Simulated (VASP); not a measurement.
Set up this calculation in VASP 6.6.1, as the native input.

* Task: single point
* Functional: PBE
* Potentials or basis: VASP PAW PBE potentials, release 64 (Zr_sv, Br, Cl)
* Cutoff: 400 eV
* k mesh: 6 × 6 × 1
* Occupations: gaussian, width 0.1 eV
* Spin: no spin polarisation
* Dipole correction: yes
* Further INCAR settings: ALGO = Normal; EDIFF = 1e-06; NBANDS = 20; NELMDL = -8

The structure of ZrBrCl lies in POSCAR:

```
ZrBrCl
1.0
    3.9082423100      0.0000000000      0.0000000000
   -1.9541216300      3.3846369300      0.0000000000
    0.0000000000      0.0000000000     17.0000000000
Zr Br Cl
1 1 1
Direct
    0.0000000000      0.0000000000      0.4936470600
    0.6666666700      0.3333333300      0.5871460900
    0.3333333300      0.6666666700      0.4128539100
```

The input as run:

INCAR

```
SYSTEM = ZrBrCl
  PREC = Accurate
  ENCUT = 400
  EDIFF = 1E-6
  ISMEAR = 0
  SIGMA = 0.1
  LREAL = .FALSE.
  LASPH = .TRUE.
  NELM = 120
  ALGO = Normal
  ISIF = 2
  LWAVE = .FALSE.
  LCHARG = .TRUE.
  LDIPOL = .TRUE.
  IDIPOL = 3
  DIPOL = 0.5 0.5 0.498
  GGA = PE
  LELF = .TRUE.
  LVHAR = .TRUE.
  LVACPOTAV = .TRUE.
  NBANDS = 20
  GGA_COMPAT = .FALSE.
  NELMDL = -8
```

KPOINTS

```
Automatic mesh
0
G
  6 6 1
  0 0 0
```

Potentials or basis: VASP PAW PBE potentials, release 64 (Zr_sv, Br, Cl).

Launch:

```sh
$ cat potpaw_PBE.64/Zr_sv/POTCAR potpaw_PBE.64/Br/POTCAR potpaw_PBE.64/Cl/POTCAR > POTCAR
$ mpirun -np 1 vasp_std > vasp.out
```

Results of the run:

```yaml
Largest_force: 0.664 eV/Å
Band_gap_on_the_k_mesh: zero (bands 13 and 14 overlap by 0.53 eV)
```

Run time: 84 s on 1 thread of Intel Xeon 8481C (shared host), peak memory 0.28 GiB.
